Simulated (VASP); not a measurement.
# Ga16AsN15 (a cell with a defect) in VASP: notebook, part 2 of 4

VASP 6.6.1.

### Step 4. Single point, LDA

INCAR

```
PREC = Accurate
ENCUT = 520
EDIFF = 1E-6
ISMEAR = -1
SIGMA = 0.01
LREAL = Auto
LASPH = T
NELM = 120
ALGO = Normal
ISIF = 2
LWAVE = F
LCHARG = F
GGA = CA
NBANDS = 166
GGA_COMPAT = F
```

KPOINTS

```
Automatic mesh
0
Gamma
  1 1 1
  0.25 0.25 0.25
```

POSCAR

```
Ga16AsN15
1.0
    6.4372426918      0.0000000000      0.0000000000
   -3.2186213459      5.5748157015      0.0000000000
    0.0000000000      0.0000000000     10.4870679887
Ga N As
16 15 1
Direct
    0.3312358915      0.1627344336      0.2493757366
    0.1496105355      0.3014493521      0.5109606784
    0.3392450572      0.1671653997      0.7535305570
    0.1632715376      0.3283878879      0.9935766786
    0.3345071057      0.6639959617      0.2134409233
    0.1485306070      0.8502330555      0.5111713169
    0.3339435918      0.6646542579      0.7475295642
    0.1628318942      0.8358891279      0.9938603599
    0.8352958789      0.1635404596      0.2490757693
    0.6657678766      0.3332023975      0.4985311868
    0.8318001358      0.1670953393      0.7538055658
    0.6656255582      0.3334570551      1.0039196789
    0.8356170397      0.6676191582      0.2492528621
    0.6983475823      0.8498844289      0.5113438412
    0.8318516577      0.6596715856      0.7535632652
    0.6700406053      0.8356845390      0.9933914426
    0.3323781646      0.1670837183      0.4386648872
    0.1625029883      0.3218428723      0.1787408890
    0.3378721014      0.1692276155      0.9383363591
    0.1638575632      0.3248810031      0.6966799874
    0.1629901489      0.8358433923      0.1794448904
    0.3322158429      0.6665576905      0.9372324816
    0.1643788898      0.8349196899      0.6963808866
    0.8330682111      0.1664172616      0.4384573653
    0.6673552449      0.3320497004      0.1916634527
    0.8302147164      0.1690318468      0.9385023897
    0.6674143478      0.3316036485      0.6874045174
    0.8321136139      0.6668447565      0.4386558429
    0.6774192510      0.8369276847      0.1787056952
    0.8297987924      0.6613737563      0.9383732487
    0.6738627838      0.8348884266      0.6968440445
    0.3324237911      0.6678362697      0.4291285932
```

Potentials or basis: VASP PAW LDA potentials, release 64 (Ga_d, N, As).

Run with:

```sh
$ cat potpaw_LDA.64/Ga_d/POTCAR potpaw_LDA.64/N/POTCAR potpaw_LDA.64/As/POTCAR > POTCAR
$ mpirun -np 1 vasp_std > vasp.out
```

OUTCAR:

```text
PREC = Accurate
   ENCUT = 520
   EDIFF = 1E-6
   ISMEAR = -1
   LREAL = Auto
   LASPH = T
   NELM = 120
   ISIF = 2
   GGA = CA

 ion  position               nearest neighbor table
   1  0.331  0.163  0.249-  21 1.96  25 1.97  18 1.97  17 1.99
   2  0.150  0.301  0.511-  24 1.93  17 1.93  20 1.95  32 2.22   6 2.90  14 2.91
   3  0.339  0.167  0.754-  19 1.94  23 1.95  20 1.95  27 1.96
   4  0.163  0.328  0.994-  18 1.94  26 1.95  19 1.95  22 1.98
   5  0.335  0.664  0.213-  18 1.94  29 1.95  21 1.95  32 2.26
   6  0.149  0.850  0.511-  28 1.93  17 1.93  23 1.95  32 2.22  14 2.90   2 2.90
   7  0.334  0.665  0.748-  20 1.97  31 1.97  23 1.97  22 1.99
   8  0.163  0.836  0.994-  21 1.95  30 1.95  19 1.95  22 1.98
   9  0.835  0.164  0.249-  29 1.96  18 1.97  25 1.97  24 1.99
  10  0.666  0.333  0.499-  17 1.96  28 1.96  24 1.97  27 1.98
  11  0.832  0.167  0.754-  26 1.94  20 1.95  31 1.95  27 1.96
  12  0.666  0.333  0.004-  19 1.95  30 1.95  26 1.96  25 1.97
  13  0.836  0.668  0.249-  25 1.97  21 1.97  29 1.97  28 1.99
  14  0.698  0.850  0.511-  24 1.93  28 1.93  31 1.95  32 2.21   6 2.90   2 2.91
  15  0.832  0.660  0.754-  30 1.94  23 1.95  31 1.95  27 1.96
  16  0.670  0.836  0.993-  29 1.94  26 1.95  30 1.95  22 1.97
  17  0.332  0.167  0.439-   2 1.93   6 1.93  10 1.96   1 1.99
  18  0.163  0.322  0.179-   5 1.94   4 1.94   9 1.97   1 1.97
  19  0.338  0.169  0.938-   3 1.94   8 1.95   4 1.95  12 1.95
  20  0.164  0.325  0.697-  11 1.95   3 1.95   2 1.95   7 1.97
[... 10 lines left out ...]
  31  0.674  0.835  0.697-  11 1.95  14 1.95  15 1.95   7 1.97
  32  0.332  0.668  0.429-  14 2.21   2 2.22   6 2.22   5 2.26

  LATTYP: Found a hexagonal cell.
 ALAT       =     6.4372426918
 C/A-ratio  =     1.6291242215

  Lattice vectors:

 A1 = (   6.4372426918,   0.0000000000,   0.0000000000)
 A2 = (  -3.2186213459,   5.5748157015,   0.0000000000)
 A3 = (   0.0000000000,   0.0000000000,  10.4870679887)

Analysis of symmetry for initial positions (statically):
=====================================================================
 Subroutine PRICEL returns:
 Original cell was already a primitive cell.

 Routine SETGRP: Setting up the symmetry group for a
[... 186 lines left out ...]
   GGA     = CA    functional components
   LHFCALC =     F    Hartree Fock is set to
   AEXX    =    0.0000 exact exchange contribution
   IVDW    =     0    specifies the selected vdW correction
   LEPSILON=     F    determine dielectric tensor
   LRPA    =     F    only Hartree local field effects (RPA)
 non-spin polarized calculation
  energy-cutoff  :      520.00
  volume of cell :      376.34
 maximum number of plane-waves:     10144
   NGX = 23   NGY = 23   NGZ = 39

 number of electron     287.9999988 magnetization

 Free energy of the ion-electron system (eV)
  ---------------------------------------------------
  ext. energy  EPLUGINS =         0.00000000
  ---------------------------------------------------
  free energy    TOTEN  =      -220.08036460 eV

  energy without entropy =     -220.08036460  energy(sigma->0) =     -220.08036460

 E-fermi :   5.5696     XC(G=0): -12.0644

 val. band max:        5.2676946864   @ k =  -0.2500  -0.2500   0.2500
 cond. band min:       8.7555836405   @ k =   0.5000   0.2500   0.2500
 fundamental gap:      3.4878889541
 Fermi energy:         5.5696407817

 k-point     1 :       0.2500    0.2500    0.2500
  band No.  band energies     occupation
      1     -10.3971      2.00000
      2     -10.1637      2.00000
      3     -10.1363      2.00000
      4     -10.0922      2.00000
      5      -9.9943      2.00000
      6      -9.9773      2.00000
[... 943 lines left out ...]
    155      10.8240      0.00000
    156      11.0655      0.00000
 [bands above 156 left out]

------------------------ aborting loop because EDIFF is reached ----------------------------------------

  FORCE on cell =-STRESS in cart. coord.  units (eV):
  Direction    XX          YY          ZZ          XY          YZ          ZX
  --------------------------------------------------------------------------------------
  -------------------------------------------------------------------------------------
  Total       -8.7744538     -8.7558128     -0.5523873      0.0439863      0.1042211     -0.0052277
  in kB      -37.3547810    -37.2754220     -2.3516342      0.1872592      0.4436922     -0.0222555
  external PRESSURE =     -25.6606124 kB  Pullay stress =       0.0000000 kB

 VOLUME and BASIS-vectors are now :
 -----------------------------------------------------------------------------
  energy-cutoff  :      520.00
  volume of cell :      376.34
      direct lattice vectors                 reciprocal lattice vectors
     6.437242692  0.000000000  0.000000000     0.155346015  0.089689064  0.000000000
    -3.218621346  5.574815702  0.000000000     0.000000000  0.179378127  0.000000000
     0.000000000  0.000000000 10.487067989     0.000000000  0.000000000  0.095355537

 POSITION                                       TOTAL-FORCE (eV/Angst)
 -----------------------------------------------------------------------------------
      1.60847      0.90721      2.61522        -0.056001      0.058622     -0.047971
     -0.00717      1.68052      5.35848         0.048590      0.046413     -0.044765
      1.64576      0.93192      7.90233        -0.069116      0.019915      0.028245
     -0.00594      1.83070     10.41971         0.048553     -0.030604      0.015857
      0.01615      3.70166      2.23837        -0.012168      0.042552      0.087809
     -1.78045      4.73989      5.36069         0.107876     -0.040862     -0.068706
[... 24 lines left out ...]
      1.65063      4.65435      7.30785         0.015918      0.000064     -0.054645
     -0.00962      3.72306      4.50030         0.006689     -0.019521      0.088110
 -----------------------------------------------------------------------------------
    total drift:                               -0.005448      0.008536      0.018537

  FREE ENERGIE OF THE ION-ELECTRON SYSTEM (eV)
  ---------------------------------------------------
  free  energy   TOTEN  =      -220.0803645993 eV

  energy  without entropy=     -220.0803645993  energy(sigma->0) =     -220.08036460
```

OSZICAR:

```text
N       E                     dE             d eps       ncg     rms          rms(c)
DAV:   1     0.504333310183E+04    0.50433E+04   -0.10880E+05  2046   0.322E+03
DAV:   2     0.113056205663E+04   -0.39128E+04   -0.37344E+04  1992   0.939E+02
DAV:   3    -0.688068207073E+02   -0.11994E+04   -0.11317E+04  2398   0.320E+02
[... 12 lines left out ...]
DAV:  16    -0.220080348303E+03   -0.10793E-04   -0.31864E-04  2832   0.187E-01    0.168E-02
DAV:  17    -0.220080361785E+03   -0.13482E-04   -0.17787E-04  3808   0.765E-02    0.989E-03
DAV:  18    -0.220080363708E+03   -0.19231E-05   -0.32274E-05  2560   0.341E-02    0.347E-03
DAV:  19    -0.220080364497E+03   -0.78858E-06   -0.11316E-05  1936   0.314E-02    0.247E-03
DAV:  20    -0.220080364599E+03   -0.10243E-06   -0.18412E-06  1248   0.120E-02
   1 F= -.22008036E+03 E0= -.22008036E+03  d E =-.284769E-13
```

stdout:

```text
POSCAR found type information on POSCAR GaN As
 POSCAR found :  3 types and      32 ions
 scaLAPACK will be used
 LDA part: xc-table for (Slater(with rela. corr.)+CA(PZ))
 , standard interpolation
 POSCAR, INCAR and KPOINTS ok, starting setup
 FFT: planning ... GRIDC
 FFT: planning ... GRID_SOFT
 FFT: planning ... GRID
 WAVECAR not read
 entering main loop
```

Wall time 25 min (1 thread of Intel Xeon 8259CL, shared host); peak memory 0.51 GiB.

What came out:

```yaml
Free_energy: -220.0804 eV
Pressure: -2.6 GPa
Largest_force: 0.134 eV/Å
Band_gap_on_the_k_mesh: 3.49 eV
```

Forces on the atoms (eV/Å):
```
Ga  -0.056  0.059 -0.048
Ga   0.049  0.046 -0.045
Ga  -0.069  0.020  0.028
Ga   0.049 -0.031  0.016
Ga  -0.012  0.043  0.088
Ga   0.108 -0.041 -0.069
Ga  -0.032  0.024  0.047
Ga   0.060 -0.019  0.051
Ga  -0.014  0.028 -0.033
Ga   0.044 -0.015 -0.013
Ga  -0.042  0.028  0.013
Ga   0.061 -0.031  0.000
Ga  -0.046  0.046 -0.032
Ga  -0.019 -0.057 -0.069
Ga  -0.044  0.060  0.031
Ga   0.081 -0.014  0.038
N   -0.060 -0.063  0.067
N    0.007  0.027  0.013
N   -0.031 -0.045 -0.020
N    0.012 -0.002 -0.061
N   -0.005 -0.003 -0.106
N    0.003 -0.011  0.003
N   -0.059  0.010 -0.011
N    0.046 -0.037  0.074
N   -0.013 -0.024 -0.042
N   -0.002 -0.012 -0.033
N    0.001 -0.002  0.045
N    0.012  0.064  0.066
N   -0.062 -0.058 -0.005
N    0.011  0.032 -0.027
N    0.016  0.000 -0.055
As   0.007 -0.020  0.088
```

Caveat: the k points lie up to 0.56 Å⁻¹ apart.

(Part 2 of 4 ends here.)
